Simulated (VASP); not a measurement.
# MnO2 (C2/m) in VASP: further runs, part 2 of 3

VASP 6.6.1.

### Step 3. Relaxation of cell and atoms, PBE+D3(BJ), collinear spin, ferromagnetic start

This run uses another cell than the first one, of 11.39 Å³/atom, 1.035 times its volume.

INCAR reads:

```
PREC = Accurate
ENCUT = 600
EDIFF = 1E-6
ISMEAR = 0
SIGMA = 0.1
LREAL = False
LASPH = True
NELM = 150
ALGO = Normal
ISIF = 3
LWAVE = False
LCHARG = False
ISPIN = 2
MAGMOM = 2.83 0 0
LORBIT = 11
LMAXMIX = 4
GGA = PE
IVDW = 12
IBRION = 2
NSW = 80
EDIFFG = -0.05
```

KPOINTS reads:

```
regular mesh
0
Gamma
  8 8 4
```

POSCAR reads:

```
MnO2
1.0
    2.5245981269     -1.4575950720     -0.0003974849
    2.5245981269      1.4575950720     -0.0003974849
   -1.6653303063      0.0000000000      4.6432031855
Mn O
1 2
Direct
    0.0000000000      0.0000000000      0.0000000000
    0.7359720354      0.7359720354      0.2101184387
    0.2640279646      0.2640279646      0.7898815613
```

Potentials or basis: VASP PAW PBE potentials, release 64 (Mn_pv, O).

Launch:

```sh
$ cat potpaw_PBE.64/Mn_pv/POTCAR potpaw_PBE.64/O/POTCAR > POTCAR
$ mpirun -np 1 vasp_std > vasp.out
```

OUTCAR:

```text
PREC = Accurate
   ENCUT = 600
   EDIFF = 1E-6
   ISMEAR = 0
   LREAL = False
   LASPH = True
   NELM = 150
   ISIF = 3
   ISPIN = 2
   LORBIT = 11
   GGA = PE
   IVDW = 12
   IBRION = 2
   NSW = 80
   EDIFFG = -0.05
 IVDW          = 12

 ion  position               nearest neighbor table
   1  0.000  0.000  0.000-   2 1.95   2 1.95   3 1.95   3 1.95   2 1.95   3 1.95
   2  0.736  0.736  0.210-   1 1.95   1 1.95   1 1.95
   3  0.264  0.264  0.790-   1 1.95   1 1.95   1 1.95

  LATTYP: Found a base centered monoclinic cell.
 ALAT       =     5.0491963164
 B/A-ratio  =     0.5773572587
 C/A-ratio  =     0.9769504669
 COS(beta)  =    -0.3377506425

  Lattice vectors:

 A1 = (   2.5245981269,  -1.4575950720,  -0.0003974849)
 A2 = (   2.5245981269,   1.4575950720,  -0.0003974849)
 A3 = (  -1.6653303063,   0.0000000000,   4.6432031855)

Analysis of symmetry for initial positions (statically):
=====================================================================
 Subroutine PRICEL returns:
 Original cell was already a primitive cell.

 Routine SETGRP: Setting up the symmetry group for a
 base centered monoclinic supercell.

 Subroutine GETGRP returns: Found  4 space group operations
 (whereof  4 operations were pure point group operations)
[... 182 lines left out ...]

------------------------ aborting loop because EDIFF is reached ----------------------------------------

 Edisp (eV)   -0.38211

 E8    (eV) :    -0.1348
[... 73 lines left out ...]
--------------------------------------- Ionic step        3  -------------------------------------------

 number of electron      24.9999989 magnetization       2.9999997

 Free energy of the ion-electron system (eV)
  ---------------------------------------------------
  ext. energy  EPLUGINS =         0.00000000
  ---------------------------------------------------
  free energy    TOTEN  =       -23.82951466 eV

  energy without entropy =      -23.82951466  energy(sigma->0) =      -23.82951466

 E-fermi :   3.4901     XC(G=0): -10.7470

 val. band max:        3.0479773603   @ k =   0.1250   0.1250   0.5000
 cond. band min:       3.9449041884   @ k =   0.0000   0.0000   0.0000
 fundamental gap:      0.8969268281
 Fermi energy:         3.4900561770

 spin component 1

 k-point     1 :       0.0000    0.0000    0.0000
  band No.  band energies     occupation
      1     -47.2305      1.00000
      2     -47.2305      1.00000
      3     -47.2259      1.00000
      4     -16.3768      1.00000
      5     -14.1201      1.00000
      6      -3.1010      1.00000
[... 459 lines left out ...]
      6      -3.0471      1.00000
[... 9 lines left out ...]
     16       5.7029      0.00000
     17      13.3129      0.00000

 [... further k-points ...]

 spin component 2

 k-point     1 :       0.0000    0.0000    0.0000
  band No.  band energies     occupation
      1     -44.1528      1.00000
      2     -44.1527      1.00000
      3     -43.9792      1.00000
      4     -16.2386      1.00000
      5     -14.0252      1.00000
      6      -2.2446      1.00000
[... 505 lines left out ...]
  FREE ENERGIE OF THE ION-ELECTRON SYSTEM (eV)
  ---------------------------------------------------
  free  energy   TOTEN  =       -24.2263505817 eV

  energy  without entropy=      -24.2263505817  energy(sigma->0) =      -24.22635058

 reached required accuracy - stopping structural energy minimisation

 total charge

# of ion       s       p       d       tot
------------------------------------------
    1        0.348   6.450   4.903  11.701
    2        1.579   3.408   0.000   4.987
    3        1.579   3.408   0.000   4.987
--------------------------------------------------
tot          3.505  13.267   4.903  21.675

 magnetization (x)

# of ion       s       p       d       tot
------------------------------------------
    1        0.031   0.039   2.784   2.853
    2        0.004   0.032   0.000   0.035
    3        0.004   0.032   0.000   0.035
--------------------------------------------------
tot          0.038   0.102   2.784   2.924
```

OSZICAR:

```text
N       E                     dE             d eps       ncg     rms          rms(c)
DAV:   1     0.265297469318E+03    0.26530E+03   -0.16116E+04  5304   0.181E+03
DAV:   2    -0.135313930765E+02   -0.27883E+03   -0.27149E+03  6273   0.460E+02
[... 33 lines left out ...]
DAV:   5    -0.238307676253E+02    0.22081E-01   -0.12575E-01  5807   0.471E+00    0.500E-01
DAV:   6    -0.238306178596E+02    0.14977E-03   -0.26359E-02  5489   0.130E+00    0.335E-01
DAV:   7    -0.238294785722E+02    0.11393E-02   -0.53872E-03  6119   0.700E-01    0.623E-02
DAV:   8    -0.238295124516E+02   -0.33879E-04   -0.40600E-04  5420   0.201E-01    0.355E-02
DAV:   9    -0.238295146662E+02   -0.22146E-05   -0.11153E-05  5575   0.368E-02    0.204E-02
DAV:  10    -0.238295146599E+02    0.63037E-08   -0.53784E-06  5424   0.231E-02
   3 F= -.24226351E+02 E0= -.24226351E+02  d E =-.423365E-01  mag=     3.0000
```

Wall time 2.8 min (1 thread of Intel Xeon Platinum 8259CL at 2.50GHz (Skylake/Cascade Lake), shared host); peak memory 0.24 GiB.

What came out:

| Quantity | Value |
| --- | --- |
| Free energy | -24.2264 eV |
| Relaxed volume | 10.99 Å³/atom |
| Relaxed cell | a = 2.876 Å, b = 2.876 Å, c = 4.885 Å, α = 106.94°, β = 106.94°, γ = 60.00° |
| Space group after relaxing (to 0.05 Å) | R-3m (No. 166) |
| Energy gained by relaxing | 14.1 meV/atom |
| Ionic steps | 3 |
| Pressure after relaxing | -0.3 GPa |
| Largest force after relaxing | 0.037 eV/Å |
| Band gap on the k mesh | 0.90 eV, indirect (least direct gap 0.98 eV) |
| Net moment | 3.00 μB per cell |
| Site moments | Mn +2.85; O +0.04 μB |
| Valence electrons inside the program's atomic spheres | Mn 11.70; O 4.99 |
| Dispersion energy per atom | -0.132 eV |

Forces on the atoms (eV/Å):
```
Mn   0.000  0.000  0.000
O    0.002  0.000  0.037
O   -0.002  0.000 -0.037
```

The path:
```
step  energy change (eV)  largest force (eV/Å)  pressure (GPa)  volume (Å³)
   1              0.0000                0.6409           -8.27        34.17
   2              0.0439                1.1596           13.66        31.34
   3             -0.0423                0.0367           -0.29        32.96
```

Final structure:
```yaml
crystal:
  lattice:
    - [2.49081, -1.43814, -0.00039]
    - [2.49081, 1.43814, -0.00039]
    - [-1.64304, 0.00000, 4.60022]
  atoms:
    - { symbol: Mn, position: [0.00000, 0.00000, 0.00000] }
    - { symbol: O, position: [0.73508, 0.73508, 0.20739] }
    - { symbol: O, position: [0.26492, 0.26492, 0.79261] }
```

Caveat: a cell with one magnetic atom can't hold antiferromagnetic order, which such compounds often take; the relaxation stopped at a loose force limit of 0.05 eV/Å, so its end isn't a converged minimum. PBE gaps usually lie below the measured ones, often by a third to a half.

### Step 4. Single point, PBE+D3(BJ), collinear spin, ferromagnetic start

This run uses another cell than the first one, of 11.39 Å³/atom, 1.035 times its volume.

INCAR reads:

```
  PREC = Accurate
  ENCUT = 520
  EDIFF = 1E-6
  ISMEAR = 0
  SIGMA = 0.1
  LREAL = F
  LASPH = T
  NELM = 150
  ALGO = Normal
  ISIF = 2
  LWAVE = F
  LCHARG = F
  ISPIN = 2
  MAGMOM = 4 0 0
  LORBIT = 11
  LMAXMIX = 4
  GGA = PE
  IVDW = 12
  NBANDS = 24
```

KPOINTS is that of step 3.

POSCAR is that of step 3.

Potentials or basis: VASP PAW PBE potentials, release 64 (Mn_pv, O).

Launch:

```sh
$ cat potpaw_PBE.64/Mn_pv/POTCAR potpaw_PBE.64/O/POTCAR > POTCAR
$ mpirun -np 1 vasp_std > vasp.out
```

OUTCAR:

```text
PREC = Accurate
   ENCUT = 520
   EDIFF = 1E-6
   ISMEAR = 0
   LREAL = F
   LASPH = T
   NELM = 150
   ISIF = 2
   ISPIN = 2
   LORBIT = 11
   GGA = PE
   IVDW = 12
 IVDW          = 12

 ion  position               nearest neighbor table
   1  0.000  0.000  0.000-   2 1.95   2 1.95   3 1.95   3 1.95   2 1.95   3 1.95
   2  0.736  0.736  0.210-   1 1.95   1 1.95   1 1.95
   3  0.264  0.264  0.790-   1 1.95   1 1.95   1 1.95

  LATTYP: Found a base centered monoclinic cell.
 ALAT       =     5.0491963164
 B/A-ratio  =     0.5773572587
 C/A-ratio  =     0.9769504669
[... 1526 lines left out ...]
  energy-cutoff  :      520.00
  volume of cell :       34.17
      direct lattice vectors                 reciprocal lattice vectors
     2.524598127 -1.457595072 -0.000397485     0.198062508 -0.343030798  0.071037059
     2.524598127  1.457595072 -0.000397485     0.198062508  0.343030798  0.071037059
    -1.665330306  0.000000000  4.643203185     0.000033911  0.000000000  0.215380726

 POSITION                                       TOTAL-FORCE (eV/Angst)
 -----------------------------------------------------------------------------------
      0.00000      0.00000      0.00000         0.000000      0.000000      0.000000
      3.36615      0.00000      0.97504         0.002142     -0.000000     -0.636326
      0.01772      0.00000      3.66737        -0.002142     -0.000000      0.636326
 -----------------------------------------------------------------------------------
    total drift:                                0.000000     -0.000000      0.000000

  FREE ENERGIE OF THE ION-ELECTRON SYSTEM (eV)
  ---------------------------------------------------
  free  energy   TOTEN  =       -24.1800021338 eV

  energy  without entropy=      -24.1800021338  energy(sigma->0) =      -24.18000213

 total charge

# of ion       s       p       d       tot
------------------------------------------
    1        0.330   6.412   4.859  11.601
    2        1.582   3.379   0.000   4.961
    3        1.582   3.379   0.000   4.961
--------------------------------------------------
tot          3.495  13.170   4.859  21.523

 magnetization (x)

# of ion       s       p       d       tot
------------------------------------------
    1        0.031   0.037   2.829   2.897
    2        0.004   0.011   0.000   0.015
    3        0.004   0.011   0.000   0.015
--------------------------------------------------
tot          0.038   0.059   2.829   2.926
```

OSZICAR:

```text
N       E                     dE             d eps       ncg     rms          rms(c)
DAV:   1     0.242368196374E+03    0.24237E+03   -0.13587E+04  7504   0.116E+03
DAV:   2    -0.170518755349E+02   -0.25942E+03   -0.24362E+03  8328   0.357E+02
DAV:   3    -0.313824429531E+02   -0.14331E+02   -0.14253E+02  8616   0.901E+01
DAV:   4    -0.315159248019E+02   -0.13348E+00   -0.13347E+00  8384   0.919E+00
DAV:   5    -0.315175361290E+02   -0.16113E-02   -0.16113E-02  8792   0.964E-01    0.287E+01
DAV:   6    -0.318288572080E+02   -0.31132E+00   -0.10958E+02  9304   0.745E+01    0.448E+01
DAV:   7    -0.248995134751E+02    0.69293E+01   -0.11161E+02  8752   0.766E+01    0.142E+01
DAV:   8    -0.240034504508E+02    0.89606E+00   -0.29625E+00  8088   0.147E+01    0.595E+00
DAV:   9    -0.237882114870E+02    0.21524E+00   -0.10201E+00 10248   0.896E+00    0.238E+00
DAV:  10    -0.237991563613E+02   -0.10945E-01   -0.10005E-01  8176   0.207E+00    0.121E+00
DAV:  11    -0.237974218637E+02    0.17345E-02   -0.11232E-02  8208   0.765E-01    0.443E-01
DAV:  12    -0.237980522933E+02   -0.63043E-03   -0.11392E-03  7768   0.290E-01    0.211E-01
DAV:  13    -0.237978600263E+02    0.19227E-03   -0.13743E-03  8896   0.380E-01    0.477E-02
DAV:  14    -0.237978833599E+02   -0.23334E-04   -0.12623E-04  8304   0.983E-02    0.334E-02
DAV:  15    -0.237978867739E+02   -0.34140E-05   -0.11504E-05  7496   0.328E-02    0.184E-02
DAV:  16    -0.237978881115E+02   -0.13376E-05   -0.49639E-06  7592   0.239E-02    0.493E-03
DAV:  17    -0.237978884118E+02   -0.30034E-06   -0.12035E-06  5592   0.938E-03
   1 F= -.24180002E+02 E0= -.24180002E+02  d E =-.895488E-11  mag=     3.0001
```

Wall time 100 s (1 thread of Intel Xeon Platinum 8259CL at 2.50GHz (Skylake/Cascade Lake), shared host); peak memory 0.25 GiB.

Results:

```yaml
Free_energy: -24.1800 eV
Pressure: -8.0 GPa
Largest_force: 0.636 eV/Å
Band_gap_on_the_k_mesh: 1.04 eV, indirect (least direct gap 1.15 eV)
Net_moment: 3.00 μB per cell
Site_moments: Mn +2.90; O +0.01 μB
Valence_electrons_inside_the_program's_atomic_spheres: Mn 11.60; O 4.96
Dispersion_energy_per_atom: -0.127 eV
```

Forces in eV/Å, atoms in the order of the input:
```
Mn   0.000  0.000  0.000
O    0.002  0.000 -0.636
O   -0.002  0.000  0.636
```

Stress tensor (GPa, compression positive):
```
-8.96  0.00  0.00
 0.00 -8.94  0.00
 0.00  0.00 -6.13
```

Levels at points of the mesh, in eV from the valence-band top:
Spin up:
```tsv
k point	band 10	band 11	band 12	band 13	band 14	band 15	band 16	band 17	band 18	band 19
(0.00, 0.00, 0.00)	-2.26	-1.13	-1.13	-0.81	-0.34	2.72	2.73	6.92	10.21	14.66
(0.50, 0.00, 0.00)	-2.47	-1.94	-1.77	-1.67	-0.93	1.90	2.55	11.88	12.99	13.49
(0.50, 0.50, 0.00)	-2.58	-1.77	-1.72	-1.65	-1.06	2.14	2.64	10.98	12.31	14.15
(0.00, 0.00, 0.50)	-2.25	-2.09	-1.18	-1.18	-0.11	2.75	2.75	8.99	9.19	13.85
(0.50, 0.00, 0.50)	-2.58	-1.77	-1.72	-1.64	-1.06	2.14	2.64	10.97	12.31	14.19
(0.50, 0.50, 0.50)	-2.47	-1.93	-1.77	-1.67	-0.93	1.90	2.55	11.90	12.99	13.42
```
Spin down:
```tsv
k point	band 9	band 10	band 11	band 12	band 13	band 14
(0.00, 0.00, 0.00)	-1.12	-1.11	-0.70	1.04	1.04	2.49
(0.50, 0.00, 0.00)	-3.00	-2.40	-1.80	1.35	1.73	2.00
(0.50, 0.50, 0.00)	-2.50	-2.44	-1.53	1.18	1.73	2.00
(0.00, 0.00, 0.50)	-2.01	-1.17	-1.17	1.04	1.04	2.51
(0.50, 0.00, 0.50)	-2.50	-2.44	-1.52	1.18	1.73	2.00
(0.50, 0.50, 0.50)	-3.00	-2.40	-1.79	1.35	1.73	2.00
```

Caveat: a cell with one magnetic atom can't hold antiferromagnetic order, which such compounds often take. Expect the measured gap to be larger: semilocal functionals such as PBE lack the derivative discontinuity.

(Continued in part 3 of 3.)
